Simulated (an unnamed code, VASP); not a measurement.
# Two plane-wave programs on VO2

```
CELL_PARAMETERS angstrom
4.50720 0.00000 0.00000
0.00000 4.50720 0.00000
0.00000 0.00000 3.04445
ATOMIC_POSITIONS crystal
V 0.50000 0.50000 0.50000
V 0.00000 0.00000 0.00000
O 0.20036 0.79964 0.50000
O 0.79964 0.20036 0.50000
O 0.70036 0.70036 0.00000
O 0.29964 0.29964 0.00000
```

Alike in both runs: task single point; functional PBE; k mesh 4 × 4 × 6; occupations fermi-dirac, width 0.05 eV; collinear spin.

```csv
,VASP,unnamed code
version,VASP 6.6.1,unnamed code
potentials or method,"VASP PAW PBE potentials, release 64 (V_sv, O)",unnamed-code PAW
plane-wave cutoff (eV),600,420
valence electrons in the cell,50,50
```

|  | VASP | unnamed code | unnamed code less VASP |
| --- | --- | --- | --- |
| gap on the k mesh at the Fermi level (eV) | none | none | - |
| pressure (GPa) | -8.4 | -8.8 | -0.44 |
| traceless stress, the component that is largest in VASP (GPa) | -11.39 | -11.54 | -0.146 |
| rms of the force components (eV/Å) | 0.106 | 0.105 | -0.0010 |
| net moment per atom (μB) | 0.33 | 0.33 | 0.000 |
| size of the moment on the site where the two differ most (μB) | 1.09 | 0.86 | -0.226 |

Site moments also hang on the region over which each program counts them. Atom by atom the forces differ by 0.001 eV/Å (rms over components). A gap of «none» marks a metal or a gap that the smearing closes.

Time and hardware:

|  | VASP | unnamed code |
| --- | --- | --- |
| wall time | not given | 5.4 s |
| run on | 1 core | 2 threads |
| processor | Intel Xeon Platinum 8375C (Ice Lake) | Arm Neoverse V1 |
| launch command | `mpirun -np 1 vasp_std > vasp.out` | `dft run input.yaml --threads 2 --pin off --max-ram 5120MiB --backend cpu --events-out ev --progress --plain --runs-dir out` |

Each time is that of a single run on a host shared with other jobs, which can slow it. A time includes anything else that the run computed. The unnamed code was a development build. These times show the scale of the cost.
